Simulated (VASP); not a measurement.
# N3F4 in VASP: single point with r2SCAN

Aim: the single point of N3F4 with r2SCAN.

Everything below comes from runs of VASP 6.6.1. Logs are shortened: lines on timing, memory, paths and dates and some standing lists are left out, and cuts for length are marked.

## 1. The cell of the first run

The cell holds a slab with vacuum, 14 atoms: a = 4.926 Å, b = 4.983 Å, c = 14.573 Å, α = 90.00°, β = 90.00°, γ = 62.17°.

## 2. Single point, r2SCAN

Contents of POSCAR:

```
N3F4
1.0
   -4.9259280000      0.0000000000      0.0000000000
   -2.3263680000      4.4069430000      0.0000000000
    0.0000000000      0.0000000000    -14.5730770000
N F
6 8
Direct
    0.2496740000      0.2201360000      0.8755010000
    0.2700860000      0.7012960000      0.8793050000
    0.1401250000      0.0351590000      0.7276950000
    0.7652300000      0.1952170000      0.8714710000
    0.7681410000      0.6893930000      0.7633080000
    0.7567400000      0.7193370000      0.9826620000
    0.5672930000      0.5327210000      0.9402810000
    0.9701650000      0.3372570000      0.7999930000
    0.4637650000      0.3415370000      0.8096290000
    0.4194320000      0.8674720000      0.8039240000
    0.5588290000      0.0699850000      0.9403370000
    0.9296490000      0.8811400000      0.8027860000
    0.0966760000      0.5337260000      0.9458210000
    0.0850510000      0.0655100000      0.9417560000
```

Contents of INCAR.step1:

```
SYSTEM = N3F4
ALGO = Normal
EDIFF = 1E-4
ENCUT = 520
GGA = PE
ISMEAR = 0
LASPH = .TRUE.
LCHARG = .FALSE.
LREAL = .FALSE.
LWAVE = .TRUE.
NBANDS = 56
NELM = 100
PREC = Accurate
SIGMA = 0.0264
```

Contents of INCAR.step2:

```
SYSTEM = N3F4
ALGO = Normal
EDIFF = 1E-6
ENCUT = 520
ISIF = 2
ISMEAR = 0
ISTART = 1
LASPH = .TRUE.
LCHARG = .FALSE.
LMIXTAU = .TRUE.
LREAL = .FALSE.
LWAVE = .FALSE.
METAGGA = R2SCAN
NBANDS = 56
NELM = 100
PREC = Accurate
SIGMA = 0.0264
```

Contents of KPOINTS:

```
Automatic mesh
0
Gamma
  4 4 1
  0.5 0.5 0
```

Potentials or basis: VASP PAW PBE potentials, release 64 (N, F).

The run is started by

```console
> cat potpaw_PBE.64/N/POTCAR potpaw_PBE.64/F/POTCAR > POTCAR
> cp INCAR.step1 INCAR
> mpirun -np 1 vasp_std > vasp.out
> cp INCAR.step2 INCAR
> mpirun -np 1 vasp_std > vasp.out
```

OUTCAR:

```text
SYSTEM = N3F4
   EDIFF = 1E-6
   ENCUT = 520
   ISIF = 2
   ISMEAR = 0
   ISTART = 1
   LASPH = .TRUE.
   LREAL = .FALSE.
   METAGGA = R2SCAN
   NELM = 100
   PREC = Accurate

 ion  position               nearest neighbor table
   1  0.250  0.220  0.876-   8 1.64  11 1.65  14 1.66  13 1.72   9 1.73
   2  0.270  0.701  0.879-   7 1.58  10 1.73  13 1.74
   3  0.140  0.035  0.728-  10 1.66   8 1.70
   4  0.765  0.195  0.871-   9 1.59  12 1.71  14 1.73  11 1.74   7 1.80   8 1.81
   5  0.768  0.689  0.763-  12 1.61  10 1.63   8 1.65
   6  0.757  0.719  0.983-  13 1.58  11 1.67   7 1.71
   7  0.567  0.533  0.940-   2 1.58   6 1.71   4 1.80
   8  0.970  0.337  0.800-   1 1.64   5 1.65   3 1.70   4 1.81
   9  0.464  0.342  0.810-   4 1.59   1 1.73
  10  0.419  0.867  0.804-   5 1.63   3 1.66   2 1.73
  11  0.559  0.070  0.940-   1 1.65   6 1.67   4 1.74
  12  0.930  0.881  0.803-   5 1.61   4 1.71
  13  0.097  0.534  0.946-   6 1.58   1 1.72   2 1.74
  14  0.085  0.066  0.942-   1 1.66   4 1.73

  LATTYP: Found a simple monoclinic cell.
 ALAT       =     4.9259280000
 B/A-ratio  =     2.9584429573
 C/A-ratio  =     1.0116440050
 COS(beta)  =    -0.4668341771

  Lattice vectors:

 A1 = (  -4.9259280000,   0.0000000000,   0.0000000000)
 A2 = (   0.0000000000,   0.0000000000, -14.5730770000)
 A3 = (   2.3263680000,  -4.4069430000,   0.0000000000)

Analysis of symmetry for initial positions (statically):
=====================================================================
 Subroutine PRICEL returns:
 Original cell was already a primitive cell.

 Routine SETGRP: Setting up the symmetry group for a
 simple monoclinic supercell.

 Subroutine GETGRP returns: Found  1 space group operations
 (whereof  1 operations were pure point group operations)
 out of a pool of  4 trial point group operations.

The static configuration has the point symmetry C_1 .

Analysis of symmetry for dynamics (positions and initial velocities):
=====================================================================
 Subroutine PRICEL returns:
 Original cell was already a primitive cell.

 Routine SETGRP: Setting up the symmetry group for a
 simple monoclinic supercell.

 Subroutine GETGRP returns: Found  1 space group operations
 (whereof  1 operations were pure point group operations)
 out of a pool of  4 trial point group operations.

The dynamic configuration has the point symmetry C_1 .

 Subroutine INISYM returns: Found  1 space group operations
 (whereof  1 operations are pure point group operations),
 and found     1 'primitive' translations

----------------------------------------------------------------------------------------

                                     Primitive cell

  volume of cell :     316.3565

  direct lattice vectors                    reciprocal lattice vectors
    -4.925928000  0.000000000  0.000000000    -0.203007433 -0.107164989  0.000000000
    -2.326368000  4.406943000  0.000000000     0.000000000  0.226914666  0.000000000
     0.000000000  0.000000000-14.573077000     0.000000000  0.000000000 -0.068619688

  length of vectors
     4.925928000  4.983285530 14.573077000     0.229556862  0.226914666  0.068619688

  position of ions in fractional coordinates (direct lattice)
     0.249674000  0.220136000  0.875501000
     0.270086000  0.701296000  0.879305000
     0.140125000  0.035159000  0.727695000
     0.765230000  0.195217000  0.871471000
     0.768141000  0.689393000  0.763308000
     0.756740000  0.719337000  0.982662000
     0.567293000  0.532721000  0.940281000
     0.970165000  0.337257000  0.799993000
     0.463765000  0.341537000  0.809629000
     0.419432000  0.867472000  0.803924000
     0.558829000  0.069985000  0.940337000
     0.929649000  0.881140000  0.802786000
     0.096676000  0.533726000  0.945821000
     0.085051000  0.065510000  0.941756000

  ion indices of the primitive-cell ions
   primitive index   ion index
                 1           1
                 2           2
                 3           3
                 4           4
                 5           5
                 6           6
                 7           7
                 8           8
                 9           9
                10          10
                11          11
                12          12
                13          13
                14          14

----------------------------------------------------------------------------------------

 KPOINTS: Automatic mesh

Automatic generation of k-mesh.
 Grid dimensions read from file:
 generate k-points for:    4    4    1

 Generating k-lattice:

  Cartesian coordinates                     Fractional coordinates (reciprocal lattice)
    -0.050751858 -0.026791247  0.000000000     0.250000000  0.000000000  0.000000000
     0.000000000  0.056728667  0.000000000     0.000000000  0.250000000  0.000000000
     0.000000000  0.000000000 -0.068619688     0.000000000  0.000000000  1.000000000

  Length of vectors
     0.057389215  0.056728667  0.068619688

  Shift w.r.t. Gamma in fractional coordinates (k-lattice)
     0.500000000  0.500000000  0.000000000

 Subroutine IBZKPT returns following result:
 ===========================================

 Found      8 irreducible k-points:

 Following reciprocal coordinates:
            Coordinates               Weight
  0.125000  0.125000  0.000000      2.000000
  0.375000  0.125000  0.000000      2.000000
 -0.375000  0.125000  0.000000      2.000000
 -0.125000  0.125000  0.000000      2.000000
  0.125000  0.375000  0.000000      2.000000
  0.375000  0.375000  0.000000      2.000000
 -0.375000  0.375000  0.000000      2.000000
 -0.125000  0.375000  0.000000      2.000000
   k-points           NKPTS =      8   k-points in BZ     NKDIM =      8   number of bands    NBANDS=     56
   number of dos      NEDOS =    301   number of ions     NIONS =     14
   total plane-waves  NPLWV = 172800
   dimension x,y,z NGX =    40 NGY =   40 NGZ =  108
   dimension x,y,z NGXF=    80 NGYF=   80 NGZF=  216
   ions per type =               6   8
   NGX,Y,Z   is equivalent  to a cutoff of  13.50, 13.34, 12.32 a.u.
   NGXF,Y,Z  is equivalent  to a cutoff of  27.00, 26.69, 24.64 a.u.
 SYSTEM =  N3F4
   PREC   = accura    normal or accurate (medium, high low for compatibility)
   ISTART =      1    job   : 0-new  1-cont  2-samecut
   ICHARG =      0    charge: 1-file 2-atom 10-const
   ISPIN  =      1    spin polarized calculation?
   LNONCOLLINEAR =      F non collinear calculations
   LSORBIT =      F    spin-orbit coupling
   LASPH  =      T    aspherical Exc in radial PAW
   ENCUT  =  520.0 eV  38.22 Ry    6.18 a.u.   9.16  9.27 27.10*2*pi/ulx,y,z
   NELM   =    100;   NELMIN=  2; NELMDL=  0     # of ELM steps
   EDIFF  = 0.1E-05   stopping-criterion for ELM
   LREAL  =      F    real-space projection
   EDIFFG = 0.1E-04   stopping-criterion for IOM
   NSW    =      0    number of steps for IOM
   IBRION =     -1    ionic relax: 0-MD 1-quasi-New 2-CG
   NFREE  =      0    steps in history (QN), initial steepest desc. (CG)
   ISIF   =      2    stress and relaxation
   ISYM   =      2    0-nonsym 1-usesym 2-fastsym
   POTIM  = 0.5000    time-step for ionic-motion
   TEBEG  =    0.0;   TEEND  =   0.0 temperature during run
   PSTRESS=    0.0 pullay stress
   NELECT =      86.0000    total number of electrons
   NUPDOWN=      -1.0000    fix difference up-down
   EMIN   =  10.00;   EMAX   =-10.00  energy-range for DOS
   EFERMI =   0.00;   METHOD = LEGACY
   ISMEAR =     0;   SIGMA  =   0.03  broadening in eV -4-tet -1-fermi 0-gaus
   EFERMI_NEDOS =   21; number of points for ismear=-14 and -15
   IALGO  =     38    algorithm
   IMIX   =      4    mixing-type and parameters
     AMIX     =   0.40;   BMIX     =  1.00
     AMIX_MAG =   1.60;   BMIX_MAG =  1.00
  volume/ion in A,a.u.               =      22.60       152.49
  Fermi-wavevector in a.u.,A,eV,Ry     =   1.060512  2.004076 15.302265  1.124685
  Thomas-Fermi vector in A             =   2.195895
   LORBIT       =      0    0 simple, 1 ext, 2 COOP (PROOUT), +10 PAW based schemes
   METAGGA = R2SCAN    functional components
   LHFCALC =     F    Hartree Fock is set to
   AEXX    =    0.0000 exact exchange contribution
   IVDW    =     0    specifies the selected vdW correction
   LEPSILON=     F    determine dielectric tensor
   LRPA    =     F    only Hartree local field effects (RPA)
 non-spin polarized calculation
 Gauss-broadening in eV      SIGMA  =   0.03
  energy-cutoff  :      520.00
  volume of cell :      316.36
 maximum number of plane-waves:      8542
 NGX is ok and might be reduce to    40
   NGX = 19   NGY = 19   NGZ = 55

 number of electron      85.9999993 magnetization

 Free energy of the ion-electron system (eV)
  ---------------------------------------------------
  ext. energy  EPLUGINS =         0.00000000
  ---------------------------------------------------
  free energy    TOTEN  =       -41.19780934 eV

  energy without entropy =      -41.19360913  energy(sigma->0) =      -41.19570924

 E-fermi :  -2.1688     XC(G=0):  -4.7883

 val. band max:       -2.2411735501   @ k =  -0.1250   0.1250   0.0000
 cond. band min:      -2.1682943982   @ k =  -0.1250   0.3750   0.0000
 fundamental gap:      0.0728791519
 Fermi energy:        -2.1688445845

 k-point     1 :       0.1250    0.1250    0.0000
  band No.  band energies     occupation
      1     -32.7966      2.00000
      2     -31.4124      2.00000
      3     -31.0670      2.00000
      4     -30.4503      2.00000
      5     -30.1995      2.00000
      6     -30.0688      2.00000
[... 47 lines left out ...]
     54       1.0541      0.00000
[... 405 lines left out ...]
     54       0.8618      0.00000
     55       1.1832      0.00000
 [bands above 55 left out]

------------------------ aborting loop because EDIFF is reached ----------------------------------------

  FORCE on cell =-STRESS in cart. coord.  units (eV):
  Direction    XX          YY          ZZ          XY          YZ          ZX
  --------------------------------------------------------------------------------------
  -------------------------------------------------------------------------------------
  Total       50.1439748     64.7889487     39.9576763     -0.5332193     -8.1983669     -7.7685680
  in kB      253.9525548    328.1215564    202.3643720     -2.7004721    -41.5203666    -39.3436637
  external PRESSURE =     261.4794944 kB  Pullay stress =       0.0000000 kB

 VOLUME and BASIS-vectors are now :
 -----------------------------------------------------------------------------
  energy-cutoff  :      520.00
  volume of cell :      316.36
      direct lattice vectors                 reciprocal lattice vectors
    -4.925928000  0.000000000  0.000000000    -0.203007433 -0.107164989  0.000000000
    -2.326368000  4.406943000  0.000000000     0.000000000  0.226914666  0.000000000
     0.000000000  0.000000000-14.573077000     0.000000000  0.000000000 -0.068619688

 POSITION                                       TOTAL-FORCE (eV/Angst)
 -----------------------------------------------------------------------------------
     -1.74199      0.97013    -12.75874        -0.910628     -2.495903     -1.846485
     -2.96190      3.09057    -12.81418        -1.274813     -1.789176     -2.176113
     -0.77204      0.15494    -10.60476        -2.735136      0.294086      3.235812
     -4.22361      0.86031    -12.70001         0.823246      1.233522      0.283268
     -5.38759      3.03812    -11.12375        -1.343988      0.574227      1.711633
     -5.40109      3.17008    -14.32041        -2.723148     -0.069742     -3.346971
     -4.03375      2.34767    -13.70279         2.711219      1.530765     -0.310103
     -5.56355      1.48627    -11.65836         0.522477      0.975964      4.253611
     -3.07901      1.50513    -11.79879        -1.608576     -1.538185      4.060201
     -4.08415      3.82290    -11.71565        -0.275930     -0.722071      3.683378
     -2.91556      0.30842    -13.70360         1.377542     -0.543584     -2.905845
     -6.62924      3.88313    -11.69906         3.205813     -2.619678      1.621729
     -1.71786      2.35210    -13.78352         2.757680      3.244880     -4.289298
     -0.57136      0.28870    -13.72428        -0.525758      1.924896     -3.974818
 -----------------------------------------------------------------------------------
    total drift:                               -0.000209     -0.000384      0.001511

  FREE ENERGIE OF THE ION-ELECTRON SYSTEM (eV)
  ---------------------------------------------------
  free  energy   TOTEN  =       -41.1978093401 eV

  energy  without entropy=      -41.1936091311  energy(sigma->0) =      -41.19570924
```

Wall time 20 min (1 thread of Intel Xeon Platinum 8259CL at 2.50GHz (Skylake/Cascade Lake), shared host); peak memory 0.49 GiB.

Results:

```
Free energy            : -41.1978 eV
Largest force          : 6.044 eV/Å
Band gap on the k mesh : zero (bands 43 and 44 overlap by 0.30 eV)
```

Forces on the atoms (eV/Å):
```
N   -0.911 -2.496 -1.846
N   -1.275 -1.789 -2.176
N   -2.735  0.294  3.236
N    0.823  1.234  0.283
N   -1.344  0.574  1.712
N   -2.723 -0.070 -3.347
F    2.711  1.531 -0.310
F    0.522  0.976  4.254
F   -1.609 -1.538  4.060
F   -0.276 -0.722  3.683
F    1.378 -0.544 -2.906
F    3.206 -2.620  1.622
F    2.758  3.245 -4.289
F   -0.526  1.925 -3.975
```

Caveat: the k points lie up to 0.36 Å⁻¹ apart; there is no dipole correction, which matters where the two faces differ; the PAW data sets were made with another functional, which shifts forces and pressure a little.

The gap in the log of VASP goes by the Fermi energy; the results here count the filled bands.